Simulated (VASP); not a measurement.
**Te2Mo: relaxation of the atoms with PBE+D3(BJ)**

Te2Mo, a slab with vacuum:

```
CELL_PARAMETERS angstrom
3.43381 0.00000 0.00000
-1.71691 2.97377 0.00000
0.00000 0.00000 33.27021
ATOMIC_POSITIONS crystal
Te 0.33333 0.66667 0.44539
Te 0.33333 0.66667 0.55461
Mo 0.66667 0.33333 0.50000
```

This cell differs from its parent crystal: biaxial strain -0.020.

```yaml
Program: VASP 6.6.1
Task: relaxation of the atoms
Functional: PBE
Dispersion: D3(BJ)
Potentials_or_basis: VASP PAW PBE potentials, release 64 (Te, Mo_sv)
Cutoff: 520 eV
k_mesh: 12 × 12 × 1
Occupations: gaussian, width 0.02 eV
Spin: no spin polarisation
Dipole_correction: yes
Further_INCAR_settings: ALGO = Normal; EDIFF = 1e-06; IBRION = 2; EDIFFG = -0.01; NSW = 60
```

```
Energy gained by relaxing    : 3.8 meV/atom
Ionic steps                  : 3
Largest force after relaxing : 0.005 eV/Å
Band gap on the k mesh       : 1.19 eV (least direct gap 1.37 eV)
Dispersion energy per atom   : -0.415 eV
```

Forces in eV/Å, atoms in the order of the input:
```
Te   0.000  0.000  0.005
Te   0.000  0.000 -0.005
Mo   0.000  0.000  0.000
```

The path:
| step | energy change (eV) | largest force (eV/Å) | pressure (GPa) |
| --- | --- | --- | --- |
| 1 | 0.0000 | 0.4053 | 0.87 |
| 2 | -0.0102 | 0.1222 | 0.58 |
| 3 | -0.0113 | 0.0054 | 0.46 |

Final structure:
```
CELL_PARAMETERS angstrom
3.43381 0.00000 0.00000
-1.71691 2.97377 0.00000
0.00000 0.00000 33.27021
ATOMIC_POSITIONS crystal
Te 0.33333 0.66667 0.44453
Te 0.33333 0.66667 0.55547
Mo 0.66667 0.33333 0.50000
```

Levels at points of the mesh, in eV from the valence-band top:
```csv
k point,band 11,band 12,band 13,band 14,band 15,band 16
"(0.00, 0.00, 0.00)",-0.80,-0.70,-0.70,3.43,3.43,3.70
"(0.50, 0.00, 0.00)",-1.90,-0.84,-0.03,1.68,1.86,3.32
```

Wall time 6.2 min on 1 thread of Oxide Virtual Turin-like Processor (shared host), peak memory 0.5 GiB.

Caveat: the cell differs from its parent crystal (biaxial strain -0.020); spin-orbit coupling is left out, which moves the levels of the heavy elements.
